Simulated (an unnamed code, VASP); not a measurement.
One calculation of WC, two programs

File INCAR:

```
SYSTEM = WC
ALGO     = Normal         ! electronic algorithm
EDIFF    = 1E-6           ! SCF threshold, eV
ENCUT    = 1300           ! plane-wave cutoff, eV
GGA      = PE             ! functional
GGA_COMPAT= .False.      
ISIF     = 2              ! what is computed and relaxed
ISMEAR   = 0              ! smearing method
LASPH    = .True.         ! aspherical terms in the spheres
LCHARG   = .False.        ! write CHGCAR
LREAL    = .False.        ! projectors in reciprocal space
LWAVE    = .False.        ! write WAVECAR
NBANDS   = 16             ! bands
NELM     = 120            ! most SCF steps
PREC     = Accurate       ! precision mode
SIGMA    = 0.15           ! smearing width, eV
```

The input KPOINTS:

```
k-points
0
Gamma
  18 18 16
  0 0 0
```

Contents of POSCAR:

```
WC
1.0
    2.9585114647      0.0000000000      0.0000000000
   -1.4792557324      2.4616697687      0.0000000000
    0.0000000000      0.0000000000      2.8290000000
W C
1 1
Direct
    0.0000000000      0.0000000000      0.0000000000
    0.6666666667      0.3333333333      0.5000000000
```

Input for the unnamed code:

```yaml
crystal:
  lattice:
    - [2.9585114647, 0.0, 0.0]
    - [-1.4792557324, 2.4616697687, 0.0]
    - [0.0, 0.0, 2.829]
  atoms:
    - { symbol: W, position: [0.0, 0.0, 0.0] }
    - { symbol: C, position: [0.6666666667, 0.3333333333, 0.5] }
basis:
  ecutwfc: 420
kpoints:
  mp_grid: { grid: [18, 18, 16] }
hamiltonian:
  xc: pbe
scf:
  occupations: { method: gaussian, width: 0.15 }
output:
  forces: true
  stress: true
  eigenvalues: true
```

Change from the starting cell: strain +0.0200 x Voigt [1, -1, 0, 0, 0, 0], atoms carried along.

Alike in both runs: task single point; functional PBE; k mesh 18 × 18 × 16; occupations gaussian, width 0.15 eV; no spin polarisation.

|  | VASP | unnamed code |
| --- | --- | --- |
| version | VASP 6.6.1 | unnamed code |
| potentials or method | VASP PAW PBE potentials, release 64 (W_sv, C_h) | scalar-relativistic, plane waves, PAW |
| plane-wave cutoff (eV) | 1300 | 420 |
| valence electrons in the cell | 18 | 18 |

```csv
,VASP,unnamed code,unnamed code less VASP
gap on the k mesh at the Fermi level (eV),none,none,-
pressure (GPa),10.1,8.9,-1.12
"traceless stress, the component that is largest in VASP (GPa)",-10.13,-10.00,+0.127
rms of the force components (eV/Å),0.146,0.144,-0.0026
```

Atom by atom the forces differ by 0.003 eV/Å (rms over components). A gap of «none» marks a metal or a gap that the smearing closes.

Neither program's run includes spin-orbit coupling.
